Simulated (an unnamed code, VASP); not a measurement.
## MnSn3 in VASP and in the unnamed code

INCAR

```
ALGO     = Fast           # electronic algorithm
EDIFF    = 1E-6           # SCF threshold, eV
ENCUT    = 520            # plane-wave cutoff, eV
GGA      = PE             # functional
ISIF     = 2              # what is computed and relaxed
ISMEAR   = 0              # smearing method
LASPH    = T              # aspherical terms in the spheres
LCHARG   = F              # write CHGCAR
LREAL    = F              # projectors in reciprocal space
LWAVE    = F              # write WAVECAR
NBANDS   = 36             # bands
NELM     = 80             # most SCF steps
PREC     = Accurate       # precision mode
SIGMA    = 0.1            # smearing width, eV
```

The input KPOINTS:

```
k-points
0
Gamma
  10 10 10
```

Contents of POSCAR:

```
MnSn3
1.0
    0.0000000000      3.6684432082      3.6684432082
    3.6684432082      0.0000000000      3.6684432082
    3.6684432082      3.6684432082      0.0000000000
Sn Mn
3 1
Direct
    0.2500000000      0.2500000000      0.2500000000
    0.7500000000      0.7500000000      0.7500000000
    0.5000000000      0.5000000000      0.5000000000
    0.0000000000      0.0000000000      0.0000000000
```

Input for the unnamed code:

```yaml
crystal:
  lattice:
    - [0.0, 3.6684432068, 3.6684432068]
    - [3.6684432068, 0.0, 3.6684432068]
    - [3.6684432068, 3.6684432068, 0.0]
  atoms:
    - { symbol: Sn, position: [0.25, 0.25, 0.25] }
    - { symbol: Sn, position: [0.75, 0.75, 0.75] }
    - { symbol: Sn, position: [0.5, 0.5, 0.5] }
    - { symbol: Mn, position: [0.0, 0.0, 0.0] }
basis:
  ecutwfc: 420
kpoints:
  mp_grid: { grid: [10, 10, 10] }
hamiltonian:
  xc: pbe
scf:
  occupations: { method: gaussian, width: 0.1 }
  lower_state_search: "off"
output:
  forces: true
  stress: true
  eigenvalues: true
```

Alike in both runs: task single point; functional PBE; k mesh 10 × 10 × 10; occupations gaussian, width 0.1 eV; no spin polarisation.

|  | VASP | unnamed code |
| --- | --- | --- |
| version | VASP 6.6.1 | unnamed code |
| potentials or method | VASP PAW PBE potentials, release 64 (Sn_d, Mn_pv) | scalar-relativistic, plane waves, PAW |
| plane-wave cutoff (eV) | 520 | 420 |
| valence electrons in the cell | 55 | 57 |

```csv
,VASP,unnamed code,unnamed code less VASP
gap on the k mesh at the Fermi level (eV),none,none,-
pressure (GPa),-6.5,-6.4,+0.10
```

A gap of «none» marks a metal or a gap that the smearing closes. VASP's potentials hold 55 valence electrons a cell and the unnamed code's 57, so a difference there can come from the potentials and not from the codes.

How long it took:

- unnamed code: 15 s of wall time on 1 thread of an Intel Xeon at 2.5 GHz (Skylake/Cascade Lake), started by `dft run input.yaml --threads 1 --pin off --max-ram 2560MiB --backend cpu --events-out ev --progress --plain --runs-dir out`.

Each time is that of a single run on a host shared with other jobs, which can slow it. A time includes anything else that the run computed. The unnamed code was a development build.
